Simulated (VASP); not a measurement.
Input of a VASP 6.6.1 run:

The input INCAR:

```
SYSTEM = CoSi8Ni3
PREC = Accurate ; ENCUT = 520
EDIFF = 1E-6 ; ISMEAR = 0
SIGMA = 0.1 ; LREAL = .FALSE.
LASPH = .TRUE. ; NELM = 80
ALGO = Normal ; ISIF = 2
LWAVE = .FALSE. ; LCHARG = .FALSE.
GGA = PE ; NBANDS = 48
```

Contents of KPOINTS:

```
regular mesh
0
G
  4 4 4
  0 0 0
```

The input POSCAR:

```
CoSi8Ni3
1.0
    5.4096442000      0.0000000000      0.0000000000
    0.0000000000      5.4096442000      0.0000000000
    0.0000000000      0.0000000000      5.4096442000
Co Si Ni
1 8 3
Direct
    0.5000000000      0.5000000000      0.5000000000
    0.7480230000      0.2519770000      0.2519770000
    0.2519770000      0.2519770000      0.7480230000
    0.7480230000      0.7480230000      0.7480230000
    0.2519770000      0.7480230000      0.2519770000
    0.2519770000      0.7480230000      0.7480230000
    0.7480230000      0.7480230000      0.2519770000
    0.2519770000      0.2519770000      0.2519770000
    0.7480230000      0.2519770000      0.7480230000
    0.5000000000      0.0000000000      0.0000000000
    0.0000000000      0.0000000000      0.5000000000
    0.0000000000      0.5000000000      0.0000000000
```

Potentials or basis: VASP PAW PBE potentials, release 64 (Co, Si, Ni).

Run with:

```bash
$ cat potpaw_PBE.64/Co/POTCAR potpaw_PBE.64/Si/POTCAR potpaw_PBE.64/Ni/POTCAR > POTCAR
$ mpirun -np 1 vasp_std > vasp.out
```

Task: Estimate the pressure.

Result: 0.3 GPa.

Task: Predict the largest force.

Result: 0.008 eV/Å.

Forces in eV/Å, atoms in the order of the input:
```
Co   0.000  0.000  0.000
Si   0.005 -0.005 -0.005
Si  -0.005 -0.005  0.005
Si   0.005  0.005  0.005
Si  -0.005  0.005 -0.005
Si  -0.005  0.005  0.005
Si   0.005  0.005 -0.005
Si  -0.005 -0.005 -0.005
Si   0.005 -0.005  0.005
Ni   0.000  0.000  0.000
Ni   0.000  0.000  0.000
Ni   0.000  0.000  0.000
```

Caveat: the run has no spin polarisation. Spin polarisation is off, so any magnetic state and its effect on volume and gap are missing.

Run time: the PBE single point behind this (12 atoms in its input) needed 1.7 min of wall time on one MPI rank of Intel Xeon Platinum 8259CL (Skylake/Cascade Lake). The host was shared with other jobs.
